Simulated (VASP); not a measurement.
A run of VASP 6.6.1 is set up as follows.

The input INCAR:

```
PREC = Accurate
ENCUT = 520
EDIFF = 1E-6
ISMEAR = 0
SIGMA = 0.1
LREAL = False
LASPH = True
NELM = 80
ALGO = Normal
ISIF = 2
LWAVE = False
LCHARG = False
LDIPOL = True
IDIPOL = 3
DIPOL = 0.5 0.5 0.500
GGA = PE
IVDW = 12
NBANDS = 26
```

Contents of KPOINTS:

```
regular mesh
0
Gamma
  6 6 1
```

POSCAR

```
ZnSe
1.0
    4.1828271500      0.0000000000      0.0000000000
   -2.0914130400      3.6224340400      0.0000000000
    0.0000000000      0.0000000000     19.0000000000
Zn Se
2 2
Direct
    0.3333333300      0.6666666700      0.4005263200
    0.6666666700      0.3333333300      0.5994736800
    0.0000000000      0.0000000000      0.3907665200
    0.0000000000      0.0000000000      0.6092334800
```

Potentials or basis: VASP PAW PBE potentials, release 64 (Zn, Se).

Command:

```bash
$ cat potpaw_PBE.64/Zn/POTCAR potpaw_PBE.64/Se/POTCAR > POTCAR
$ mpirun -np 1 vasp_std > vasp.out
```

(1) Estimate the dispersion energy per atom.

(2) Predict the largest force.

(3) What does it give for the band gap on the k mesh?

## Answers

(1) -0.176 eV.

(2) 0.029 eV/Å.

(3) 0.89 eV (least direct gap 1.34 eV).

Cost: the PBE+D3(BJ) single point behind this (4 atoms in its input) needed 65 s on one MPI rank of Intel Xeon Platinum 8488C (Sapphire Rapids). The host was shared with other jobs.
